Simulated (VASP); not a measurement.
# Ni (Fm-3m) in VASP: further runs, part 3 of 3

VASP 6.6.1.

### 4 Single point, PBEsol, collinear spin, ferromagnetic start

Input file INCAR:

```
SYSTEM = Ni
PREC = Accurate ; ENCUT = 600
EDIFF = 1E-6 ; ISMEAR = -1
SIGMA = 0.1 ; LREAL = .FALSE.
LASPH = .TRUE. ; NELM = 200
ALGO = Normal ; ISIF = 2
LWAVE = .FALSE. ; LCHARG = .TRUE.
ISPIN = 2 ; MAGMOM = 1
LORBIT = 11 ; LMAXMIX = 4
GGA = PS ; LELF = .TRUE.
LVHAR = .TRUE. ; NBANDS = 15
GGA_COMPAT = .FALSE.
```

Input file KPOINTS:

```
Automatic mesh
0
G
  13 13 13
  0 0 0
```

Input file POSCAR:

```
Ni
1.0
    0.0000000000      1.7334634896      1.7334634896
    1.7334634896      0.0000000000      1.7334634896
    1.7334634896      1.7334634896      0.0000000000
Ni
1
Direct
    0.0000000000      0.0000000000      0.0000000000
```

Potentials or basis: VASP PAW PBE potentials, release 64 (Ni).

Run with:

```console
cat potpaw_PBE.64/Ni/POTCAR > POTCAR
mpirun -np 1 vasp_std > vasp.out
```

OUTCAR:

```text
SYSTEM = Ni
   PREC = Accurate
   ENCUT = 600
   EDIFF = 1E-6
   ISMEAR = -1
   LREAL = .FALSE.
   LASPH = .TRUE.
   NELM = 200
   ISIF = 2
   ISPIN = 2
   LORBIT = 11
   GGA = PS

 ion  position               nearest neighbor table
   1  0.000  0.000  0.000-

  LATTYP: Found a face centered cubic cell.
 ALAT       =     3.4669269792

  Lattice vectors:

 A1 = (   0.0000000000,   1.7334634896,   1.7334634896)
 A2 = (   1.7334634896,   0.0000000000,   1.7334634896)
 A3 = (   1.7334634896,   1.7334634896,   0.0000000000)

Analysis of symmetry for initial positions (statically):
=====================================================================
 Subroutine PRICEL returns:
 Original cell was already a primitive cell.

 Routine SETGRP: Setting up the symmetry group for a
 face centered cubic supercell.

 Subroutine GETGRP returns: Found 48 space group operations
 (whereof 48 operations were pure point group operations)
 out of a pool of 48 trial point group operations.

The static configuration has the point symmetry O_h .

Analysis of symmetry for dynamics (positions and initial velocities):
=====================================================================
 Subroutine PRICEL returns:
 Original cell was already a primitive cell.

 Routine SETGRP: Setting up the symmetry group for a
 face centered cubic supercell.

 Subroutine GETGRP returns: Found 48 space group operations
 (whereof 48 operations were pure point group operations)
 out of a pool of 48 trial point group operations.

The dynamic configuration has the point symmetry O_h .

Analysis of structural, dynamic, and magnetic symmetry:
=====================================================================
 Subroutine PRICEL returns:
 Original cell was already a primitive cell.

 Routine SETGRP: Setting up the symmetry group for a
 face centered cubic supercell.

 Subroutine GETGRP returns: Found 48 space group operations
 (whereof 48 operations were pure point group operations)
 out of a pool of 48 trial point group operations.

The overall configuration has the point symmetry O_h .

 Subroutine INISYM returns: Found 48 space group operations
 (whereof 48 operations are pure point group operations),
 and found     1 'primitive' translations

----------------------------------------------------------------------------------------

                                     Primitive cell

  volume of cell :      10.4178

  direct lattice vectors                    reciprocal lattice vectors
     0.000000000  1.733463490  1.733463490    -0.288439879  0.288439879  0.288439879
     1.733463490  0.000000000  1.733463490     0.288439879 -0.288439879  0.288439879
     1.733463490  1.733463490  0.000000000     0.288439879  0.288439879 -0.288439879

  length of vectors
     2.451487577  2.451487577  2.451487577     0.499592526  0.499592526  0.499592526

  position of ions in fractional coordinates (direct lattice)
     0.000000000  0.000000000  0.000000000

  ion indices of the primitive-cell ions
   primitive index   ion index
                 1           1

----------------------------------------------------------------------------------------

 KPOINTS: Automatic mesh

Automatic generation of k-mesh.
 Grid dimensions read from file:
[... 73 lines left out ...]
   POTIM  = 0.5000    time-step for ionic-motion
   TEBEG  =    0.0;   TEEND  =   0.0 temperature during run
   PSTRESS=    0.0 pullay stress
   NELECT =      10.0000    total number of electrons
   NUPDOWN=      -1.0000    fix difference up-down
   EMIN   =  10.00;   EMAX   =-10.00  energy-range for DOS
   EFERMI =   0.00;   METHOD = LEGACY
   ISMEAR =    -1;   SIGMA  =   0.10  broadening in eV -4-tet -1-fermi 0-gaus
   EFERMI_NEDOS =   21; number of points for ismear=-14 and -15
   IALGO  =     38    algorithm
   IMIX   =      4    mixing-type and parameters
     AMIX     =   0.40;   BMIX     =  1.00
     AMIX_MAG =   1.60;   BMIX_MAG =  1.00
  volume/ion in A,a.u.               =      10.42        70.30
  Fermi-wavevector in a.u.,A,eV,Ry     =   1.614917  3.051750 35.483396  2.607956
  Thomas-Fermi vector in A             =   2.709748
   LORBIT       =     11    0 simple, 1 ext, 2 COOP (PROOUT), +10 PAW based schemes
   GGA     = PS    functional components
   LHFCALC =     F    Hartree Fock is set to
   AEXX    =    0.0000 exact exchange contribution
   IVDW    =     0    specifies the selected vdW correction
   LEPSILON=     F    determine dielectric tensor
   LRPA    =     F    only Hartree local field effects (RPA)
 spin polarized calculation
  energy-cutoff  :      600.00
  volume of cell :       10.42
 maximum number of plane-waves:       357
   NGX =  9   NGY =  9   NGZ =  9

 number of electron      10.0000000 magnetization       1.0000000

 number of electron       9.9999996 magnetization       0.6146483

 Free energy of the ion-electron system (eV)
  ---------------------------------------------------
  ext. energy  EPLUGINS =         0.00000000
  ---------------------------------------------------
  free energy    TOTEN  =        -6.16383232 eV

  energy without entropy =       -6.11310965  energy(sigma->0) =       -6.13847099

 E-fermi :   9.8034     XC(G=0): -13.6949

 val. band max:        9.7821407843   @ k =   0.4615   0.3077   0.0769
 cond. band min:       9.8137267737   @ k =   0.3846   0.0769   0.0000
 fundamental gap:      0.0315859894
 Fermi energy:         9.8033792903

 spin component 1

 k-point     1 :       0.0000    0.0000    0.0000
  band No.  band energies     occupation
      1       0.4445      1.00000
      2       7.2889      1.00000
      3       7.2889      1.00000
      4       7.2889      1.00000
      5       8.5199      1.00000
      6       8.5199      1.00000
      7      33.8757      0.00000
      8      38.0556      0.00000
      9      38.0556      0.00000
     10      38.0556      0.00000
     11      41.1274      0.00000
     12      41.1274      0.00000
     13      41.1274      0.00000
     14      44.0468      0.00000
[... 403 lines left out ...]
      4       7.7082      1.00000
      5       9.2697      0.99521
      6      10.6888      0.00014
      7      17.9948      0.00000
      8      29.0496      0.00000
      9      30.8303      0.00000
     10      33.0121      0.00000
     11      43.1417      0.00000
     12      43.4349      0.00000
     13      46.5813      0.00000
     14      49.8550      0.00000
     15      55.8948      0.00000

 [... further k-points ...]

 spin component 2

 k-point     1 :       0.0000    0.0000    0.0000
  band No.  band energies     occupation
      1       0.4421      1.00000
      2       7.9875      1.00000
      3       7.9875      1.00000
      4       7.9875      1.00000
      5       9.1296      0.99882
      6       9.1296      0.99882
      7      33.7781      0.00000
      8      38.0622      0.00000
      9      38.0622      0.00000
     10      38.0622      0.00000
     11      41.2532      0.00000
     12      41.2532      0.00000
     13      41.2532      0.00000
     14      43.9612      0.00000
[... 403 lines left out ...]
      4       8.3352      1.00000
      5       9.9967      0.12641
      6      11.1523      0.00000
      7      18.2672      0.00000
      8      29.1122      0.00000
      9      30.9262      0.00000
     10      33.0871      0.00000
     11      43.1543      0.00000
     12      43.4892      0.00000
     13      46.6577      0.00000
     14      50.0976      0.00000
     15      57.2384      0.00000

 [... further k-points ...]

------------------------ aborting loop because EDIFF is reached ----------------------------------------

  FORCE on cell =-STRESS in cart. coord.  units (eV):
  Direction    XX          YY          ZZ          XY          YZ          ZX
  --------------------------------------------------------------------------------------
  -------------------------------------------------------------------------------------
  Total       -0.0398023     -0.0398023     -0.0398023     -0.0000000      0.0000000      0.0000000
  in kB       -6.1213088     -6.1213088     -6.1213088     -0.0000000      0.0000000      0.0000000
  external PRESSURE =      -6.1213088 kB  Pullay stress =       0.0000000 kB

 VOLUME and BASIS-vectors are now :
 -----------------------------------------------------------------------------
  energy-cutoff  :      600.00
  volume of cell :       10.42
      direct lattice vectors                 reciprocal lattice vectors
     0.000000000  1.733463490  1.733463490    -0.288439879  0.288439879  0.288439879
     1.733463490  0.000000000  1.733463490     0.288439879 -0.288439879  0.288439879
     1.733463490  1.733463490  0.000000000     0.288439879  0.288439879 -0.288439879

 POSITION                                       TOTAL-FORCE (eV/Angst)
 -----------------------------------------------------------------------------------
      0.00000      0.00000      0.00000        -0.000000     -0.000000     -0.000000
 -----------------------------------------------------------------------------------
    total drift:                                0.000000      0.000000      0.000000

  FREE ENERGIE OF THE ION-ELECTRON SYSTEM (eV)
  ---------------------------------------------------
  free  energy   TOTEN  =        -6.1638323213 eV

  energy  without entropy=       -6.1131096499  energy(sigma->0) =       -6.13847099

 total charge

# of ion       s       p       d       tot
------------------------------------------
    1        0.519   0.543   8.332   9.394

 magnetization (x)

# of ion       s       p       d       tot
------------------------------------------
    1       -0.005  -0.022   0.647   0.620
```

It took 31 s on 1 thread of Intel Xeon 8481C, shared host; peak memory 0.15 GiB.

Results:

| Property | Result |
| --- | --- |
| Free energy | -6.1638 eV |
| Pressure | -0.6 GPa |
| Net moment | 0.61 μB per cell |
| Site moments | Ni +0.62 μB |
| Valence electrons inside the program's atomic spheres | Ni 9.39 |

Caveat: the PAW data sets were made with another functional, which shifts forces and pressure a little.

### 5 Overview

```csv
task,cell,k mesh,gap on the mesh (eV),pressure (GPa),moment (μB)
single point,"a = 2.451 Å, angles 60.0°, 1 atom",10 × 10 × 10,none,-0.2,0.67
relaxation of cell and atoms,"relaxed from a = 2.492 Å, angles 60.0°, 1 atom",10 × 10 × 10,none,-0.1,0.67
single point,"a = 2.451 Å, angles 60.0°, 1 atom",13 × 13 × 13,none,-0.6,0.61
```

Alike in all rows: level PBEsol; potentials or basis VASP PAW PBE potentials, release 64 (Ni); spin collinear, ferromagnetic start; cutoff (eV) 600; smearing fermi-dirac 0.1 eV.

Caveats: the PAW data sets were made with another functional, which shifts forces and pressure a little.

Total energies depend on the potentials used, so only differences within one code and one set of settings carry meaning.

The gap in the log of VASP goes by the Fermi energy; the results here count the filled bands.